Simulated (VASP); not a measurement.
# TeP2 (P1) in VASP: relaxation of cell and atoms with PBE

Aim: the relaxation of cell and atoms of TeP2 with PBE.

All numbers are computed with VASP 6.6.1; they aren't measurements. Logs are shortened: lines on timing, memory, paths and dates and some standing lists are left out, and cuts for length are marked.

### 1 The cell of the first run

The typed cell holds 6 atoms: a = 4.399 Å, b = 5.099 Å, c = 8.306 Å, α = 89.80°, β = 89.53°, γ = 89.41°.

### 2 Relaxation of cell and atoms, PBE

The input, INCAR:

```
ALGO = Normal
EDIFF = 1E-7
EDIFFG = -0.04
ENCUT = 600
GGA = PE
IBRION = 2
ISIF = 3
ISMEAR = 0
LASPH = T
LCHARG = F
LREAL = F
LWAVE = F
NELM = 80
NSW = 90
PREC = Accurate
SIGMA = 0.1
```

The input, KPOINTS:

```
k-points
0
Gamma
  4 4 2
```

The input, POSCAR:

```
TeP2
1.0
    4.3992455684      0.0000000000      0.0000000000
    0.0526369709      5.0988003739      0.0000000000
    0.0675933464      0.0279147824      8.3061052491
Te P
2 4
Direct
    0.2710398726      0.9999544599      0.4931721059
    0.2301523597      0.0009605782      0.9938426807
    0.5453105107      0.2975943572      0.1687206704
    0.9568432557      0.3032757017      0.6709853330
    0.5427088105      0.6962991163      0.1698814928
    0.9539451908      0.7019157869      0.6700643840
```

Potentials or basis: VASP PAW PBE potentials, release 64 (Te, P).

Launch:

```
$ cat potpaw_PBE.64/Te/POTCAR potpaw_PBE.64/P/POTCAR > POTCAR
$ mpirun -np 1 vasp_std > vasp.out
```

OUTCAR:

```text
EDIFF = 1E-7
   EDIFFG = -0.04
   ENCUT = 600
   GGA = PE
   IBRION = 2
   ISIF = 3
   ISMEAR = 0
   LASPH = T
   LREAL = F
   NELM = 80
   NSW = 90
   PREC = Accurate

 ion  position               nearest neighbor table
   1  0.271  1.000  0.493-   6 2.53   4 2.53   5 3.31   3 3.31
   2  0.230  0.001  0.994-   3 2.53   5 2.53   4 3.32
   3  0.545  0.298  0.169-   5 2.03   2 2.53   1 3.31
   4  0.957  0.303  0.671-   6 2.03   1 2.53   2 3.32
   5  0.543  0.696  0.170-   3 2.03   2 2.53   1 3.31
   6  0.954  0.702  0.670-   4 2.03   1 2.53

  Warning from LATTYP: Got some problem with cell dimensions!
  Tried to take original basis but could not verify dimensions!
  LATTYP: Found a triclinic cell.
 ALAT       =     4.3992455684
 B/A-ratio  =     1.5230014952
 C/A-ratio  =     1.8881481043
 COS(alpha) =     0.0027216583
 COS(beta)  =     0.0081374753
 COS(gamma) =     0.6487419767

  Lattice vectors:

 A1 = (  -4.3992455684,   0.0000000000,   0.0000000000)
 A2 = (  -4.3466085975,   5.0988003739,   0.0000000000)
 A3 = (  -0.0675933464,  -0.0279147824,  -8.3061052491)

Analysis of symmetry for initial positions (statically):
=====================================================================
 Subroutine PRICEL returns:
 Original cell was already a primitive cell.

 Routine SETGRP: Setting up the symmetry group for a
 triclinic supercell.

 Subroutine GETGRP returns: Found  1 space group operations
 (whereof  1 operations were pure point group operations)
 out of a pool of  2 trial point group operations.

The static configuration has the point symmetry C_1 .

Analysis of symmetry for dynamics (positions and initial velocities):
=====================================================================
 Subroutine PRICEL returns:
 Original cell was already a primitive cell.

 Routine SETGRP: Setting up the symmetry group for a
 triclinic supercell.

 Subroutine GETGRP returns: Found  1 space group operations
 (whereof  1 operations were pure point group operations)
 out of a pool of  2 trial point group operations.

The dynamic configuration has the point symmetry C_1 .

 Subroutine INISYM returns: Found  1 space group operations
 (whereof  1 operations are pure point group operations),
 and found     1 'primitive' translations

----------------------------------------------------------------------------------------

                                     Primitive cell

  volume of cell :     186.3132

  direct lattice vectors                    reciprocal lattice vectors
     4.399245568  0.000000000  0.000000000     0.227311703 -0.002346630 -0.001841929
     0.052636971  5.098800374  0.000000000     0.000000000  0.196124564 -0.000659127
     0.067593346  0.027914782  8.306105249     0.000000000  0.000000000  0.120393370

  length of vectors
     4.399245568  5.099072063  8.306427180     0.227331277  0.196125672  0.120393370

  position of ions in fractional coordinates (direct lattice)
     0.271039873  0.999954460  0.493172106
     0.230152360  0.000960578  0.993842681
     0.545310511  0.297594357  0.168720670
     0.956843256  0.303275702  0.670985333
     0.542708811  0.696299116  0.169881493
     0.953945191  0.701915787  0.670064384

  ion indices of the primitive-cell ions
   primitive index   ion index
                 1           1
                 2           2
                 3           3
                 4           4
                 5           5
                 6           6

----------------------------------------------------------------------------------------

 KPOINTS: k-points

Automatic generation of k-mesh.
 Grid dimensions read from file:
 generate k-points for:    4    4    2

 Generating k-lattice:

  Cartesian coordinates                     Fractional coordinates (reciprocal lattice)
     0.056827926 -0.000586658 -0.000460482     0.250000000  0.000000000 -0.000000000
     0.000000000  0.049031141 -0.000164782     0.000000000  0.250000000  0.000000000
     0.000000000  0.000000000  0.060196685     0.000000000  0.000000000  0.500000000

  Length of vectors
     0.056832819  0.049031418  0.060196685

  Shift w.r.t. Gamma in fractional coordinates (k-lattice)
     0.000000000  0.000000000  0.000000000

 Subroutine IBZKPT returns following result:
 ===========================================

 Found     20 irreducible k-points:

 Following reciprocal coordinates:
            Coordinates               Weight
  0.000000  0.000000  0.000000      1.000000
  0.250000 -0.000000 -0.000000      2.000000
  0.500000 -0.000000 -0.000000      1.000000
  0.000000  0.250000  0.000000      2.000000
  0.250000  0.250000  0.000000      2.000000
  0.500000  0.250000  0.000000      2.000000
[... 12 lines left out ...]
  0.250000  0.500000  0.500000      2.000000
  0.500000  0.500000  0.500000      1.000000
   k-points           NKPTS =     20   k-points in BZ     NKDIM =     20   number of bands    NBANDS=     20
   number of dos      NEDOS =    301   number of ions     NIONS =      6
   total plane-waves  NPLWV = 105840
   dimension x,y,z NGX =    36 NGY =   42 NGZ =   70
   dimension x,y,z NGXF=    72 NGYF=   84 NGZF=  140
   ions per type =               2   4
   NGX,Y,Z   is equivalent  to a cutoff of  13.60, 13.69, 14.01 a.u.
   NGXF,Y,Z  is equivalent  to a cutoff of  27.21, 27.39, 28.02 a.u.
 SYSTEM =  unknown system
   PREC   = accura    normal or accurate (medium, high low for compatibility)
   ISTART =      0    job   : 0-new  1-cont  2-samecut
   ICHARG =      2    charge: 1-file 2-atom 10-const
   ISPIN  =      1    spin polarized calculation?
   LNONCOLLINEAR =      F non collinear calculations
   LSORBIT =      F    spin-orbit coupling
   LASPH  =      T    aspherical Exc in radial PAW
   ENCUT  =  600.0 eV  44.10 Ry    6.64 a.u.   8.79 10.18 16.59*2*pi/ulx,y,z
   NELM   =     80;   NELMIN=  2; NELMDL= -5     # of ELM steps
   EDIFF  = 0.1E-06   stopping-criterion for ELM
   LREAL  =      F    real-space projection
   EDIFFG = -.4E-01   stopping-criterion for IOM
   NSW    =     90    number of steps for IOM
   IBRION =      2    ionic relax: 0-MD 1-quasi-New 2-CG
   NFREE  =      1    steps in history (QN), initial steepest desc. (CG)
   ISIF   =      3    stress and relaxation
   ISYM   =      2    0-nonsym 1-usesym 2-fastsym
   POTIM  = 0.5000    time-step for ionic-motion
   TEBEG  =    0.0;   TEEND  =   0.0 temperature during run
   PSTRESS=    0.0 pullay stress
   NELECT =      32.0000    total number of electrons
   NUPDOWN=      -1.0000    fix difference up-down
   EMIN   =  10.00;   EMAX   =-10.00  energy-range for DOS
   EFERMI =   0.00;   METHOD = LEGACY
   ISMEAR =     0;   SIGMA  =   0.10  broadening in eV -4-tet -1-fermi 0-gaus
   EFERMI_NEDOS =   21; number of points for ismear=-14 and -15
   IALGO  =     38    algorithm
   IMIX   =      4    mixing-type and parameters
     AMIX     =   0.40;   BMIX     =  1.00
     AMIX_MAG =   1.60;   BMIX_MAG =  1.00
  volume/ion in A,a.u.               =      31.05       209.55
  Fermi-wavevector in a.u.,A,eV,Ry     =   0.910005  1.719659 11.267100  0.828108
  Thomas-Fermi vector in A             =   2.034116
   LORBIT       =      0    0 simple, 1 ext, 2 COOP (PROOUT), +10 PAW based schemes
   GGA     = PE    functional components
   LHFCALC =     F    Hartree Fock is set to
   AEXX    =    0.0000 exact exchange contribution
   IVDW    =     0    specifies the selected vdW correction
   LEPSILON=     F    determine dielectric tensor
   LRPA    =     F    only Hartree local field effects (RPA)
 conjugate gradient relaxation of ions
 non-spin polarized calculation
 Gauss-broadening in eV      SIGMA  =   0.10
  energy-cutoff  :      600.00
  volume of cell :      186.31
 maximum number of plane-waves:      6236
   NGX = 17   NGY = 21   NGZ = 33

--------------------------------------- Ionic step        1  -------------------------------------------

 number of electron      32.0000001 magnetization

 Free energy of the ion-electron system (eV)
  ---------------------------------------------------
  ext. energy  EPLUGINS =         0.00000000
  ---------------------------------------------------
  free energy    TOTEN  =       -25.21299986 eV

  energy without entropy =      -25.21059758  energy(sigma->0) =      -25.21179872

------------------------ aborting loop because EDIFF is reached ----------------------------------------

  FORCE on cell =-STRESS in cart. coord.  units (eV):
  Direction    XX          YY          ZZ          XY          YZ          ZX
  --------------------------------------------------------------------------------------
  -------------------------------------------------------------------------------------
  Total        0.0242164     -0.2258803      0.5814346      0.0242015     -0.0274033     -0.0379104
  in kB        0.2082462     -1.9424293      4.9999748      0.2081178     -0.2356516     -0.3260057
  external PRESSURE =       1.0885972 kB  Pullay stress =       0.0000000 kB
[... 101 lines left out ...]
  FREE ENERGIE OF THE ION-ELECTRON SYSTEM (eV)
  ---------------------------------------------------
  free  energy   TOTEN  =       -25.2153780713 eV

  energy  without entropy=      -25.2134845209  energy(sigma->0) =      -25.21443130

[... ionic steps 4 to 13 ...]

--------------------------------------- Ionic step       14  -------------------------------------------

 number of electron      32.0000003 magnetization

------------------------ aborting loop because EDIFF is reached ----------------------------------------

  FORCE on cell =-STRESS in cart. coord.  units (eV):
  Direction    XX          YY          ZZ          XY          YZ          ZX
  --------------------------------------------------------------------------------------
  -------------------------------------------------------------------------------------
  Total        0.1563368     -0.0960710     -0.0009623      0.0287552     -0.0236408     -0.0188687
  in kB        1.2900956     -0.7927806     -0.0079409      0.2372883     -0.1950845     -0.1557052
  external PRESSURE =       0.1631247 kB  Pullay stress =       0.0000000 kB
[... 65 lines left out ...]
  energy  without entropy=      -25.2250462684  energy(sigma->0) =      -25.22541739

--------------------------------------- Ionic step       16  -------------------------------------------

 number of electron      32.0000003 magnetization

 Free energy of the ion-electron system (eV)
  ---------------------------------------------------
  ext. energy  EPLUGINS =         0.00000000
  ---------------------------------------------------
  free energy    TOTEN  =       -25.22591081 eV

  energy without entropy =      -25.22517380  energy(sigma->0) =      -25.22554230

 E-fermi :   3.0051     XC(G=0):  -8.0272

 val. band max:        2.8793035545   @ k =   0.5000  -0.0000  -0.0000
 cond. band min:       3.1304923464   @ k =   0.0000   0.5000   0.0000
 fundamental gap:      0.2511887919
 Fermi energy:         3.0051265408

 k-point     1 :       0.0000    0.0000    0.0000
  band No.  band energies     occupation
      1     -10.4598      2.00000
      2     -10.1138      2.00000
      3      -7.4979      2.00000
      4      -7.1270      2.00000
      5      -4.7670      2.00000
      6      -4.4993      2.00000
[... 12 lines left out ...]
     19       4.5508      0.00000
[... 469 lines left out ...]
  FREE ENERGIE OF THE ION-ELECTRON SYSTEM (eV)
  ---------------------------------------------------
  free  energy   TOTEN  =       -25.2259108080 eV

  energy  without entropy=      -25.2251738011  energy(sigma->0) =      -25.22554230

 reached required accuracy - stopping structural energy minimisation
```

It took 11 min on 1 thread of AMD EPYC 7R13 (Zen 3), shared host; peak memory 0.35 GiB.

Results:

```
Free energy                           : -25.2259 eV
Relaxed volume                        : 32.41 Å³/atom
Relaxed cell                          : a = 4.392 Å, b = 5.099 Å, c = 8.683 Å, α = 89.98°, β = 89.81°, γ = 89.27°
Space group after relaxing (to 0.1 Å) : P2_1 (No. 4)
Energy gained by relaxing             : 2.2 meV/atom
Ionic steps                           : 16
Pressure after relaxing               : 0.0 GPa
Largest force after relaxing          : 0.030 eV/Å
Band gap on the k mesh                : 0.25 eV (least direct gap 0.83 eV)
```

Forces on the atoms (eV/Å):
```
Te  -0.001  0.015 -0.014
Te   0.011  0.001  0.001
P   -0.001  0.027  0.001
P    0.006 -0.029 -0.002
P   -0.003 -0.029  0.002
P   -0.012  0.015  0.013
```

Stress tensor (GPa, compression positive):
```
 0.12  0.02 -0.02
 0.02 -0.02 -0.02
-0.02 -0.02 -0.01
```

Step by step:
```csv
step,energy change (eV),largest force (eV/Å),pressure (GPa),volume (Å³)
1,0.0000,0.0482,0.11,186.31
2,-0.0022,0.1007,0.20,186.88
3,-0.0024,0.1458,0.23,187.06
4,-0.0036,0.1332,0.17,187.48
5,-0.0062,0.1318,0.00,188.75
6,-0.0072,0.2072,-0.32,191.29
7,-0.0075,0.1835,-0.22,190.49
8,-0.0095,0.1359,-0.12,190.85
9,-0.0111,0.0598,0.05,191.39
10,-0.0112,0.0546,0.11,191.55
11,-0.0118,0.0553,0.07,192.04
12,-0.0122,0.1271,-0.03,193.28
13,-0.0124,0.1110,-0.02,193.52
14,-0.0128,0.0671,0.02,194.16
15,-0.0128,0.0483,0.03,194.42
16,-0.0129,0.0295,0.03,194.45
```

Final structure:
```
Te P
1.0
     4.39206    0.00522   -0.00994
     0.05857    5.09904   -0.00776
     0.04880    0.01568    8.68242
Te P
2 4
Direct
  0.26386 0.99906 0.49759
  0.23667 0.00070 0.99702
  0.54400 0.29797 0.16704
  0.95820 0.30451 0.66903
  0.54122 0.69590 0.16802
  0.95606 0.70185 0.66797
```

Caveat: spin-orbit coupling is left out, which moves the levels of the heavy elements. A k mesh can miss the band edges.
